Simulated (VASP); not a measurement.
Here is a VASP 6.6.1 calculation.

The input INCAR:

```
  ALGO = Normal
  EDIFF = 1E-7
  ENCUT = 520
  GGA = PE
  ISIF = 2
  ISMEAR = 0
  LASPH = True
  LCHARG = False
  LREAL = False
  LWAVE = False
  NBANDS = 32
  NELM = 100
  PREC = Accurate
  SIGMA = 0.1
```

The input KPOINTS:

```
k-points
0
Gamma
  12 12 4
```

File POSCAR:

```
Au3Cl2
1.0
    3.7816120960      0.0000000000      0.0000000000
   -1.8908060480      3.2749721424      0.0000000000
    0.0000000000      0.0000000000      9.8888872044
Au Cl
3 2
Direct
    0.0000000000      0.0000000000      0.0000000000
    0.3333333333      0.6666666667      0.8371570720
    0.6666666667      0.3333333333      0.1628429280
    0.3333333333      0.6666666667      0.3113969457
    0.6666666667      0.3333333333      0.6886030543
```

Potentials or basis: VASP PAW PBE potentials, release 64 (Au, Cl).

The run is started by

```console
$ cat potpaw_PBE.64/Au/POTCAR potpaw_PBE.64/Cl/POTCAR > POTCAR
$ mpirun -np 1 vasp_std > vasp.out
```

Q: Estimate the largest force.

A: 0.017 eV/Å.

Q: What does it give for the band gap on the k mesh?

A: Zero (an odd number of electrons rules out a gap without spin polarisation).

Forces in eV/Å, atoms in the order of the input:
```
Au   0.000  0.000  0.000
Au   0.000  0.000 -0.007
Au   0.000  0.000  0.007
Cl   0.000  0.000 -0.017
Cl   0.000  0.000  0.017
```

Caveat: spin-orbit coupling is left out, which moves the levels of the heavy elements.

Run time: the PBE single point behind this (5 atoms in its input) took 7.2 min on one MPI rank of virtual AMD Turin. The host was shared with other jobs, which can slow a run.
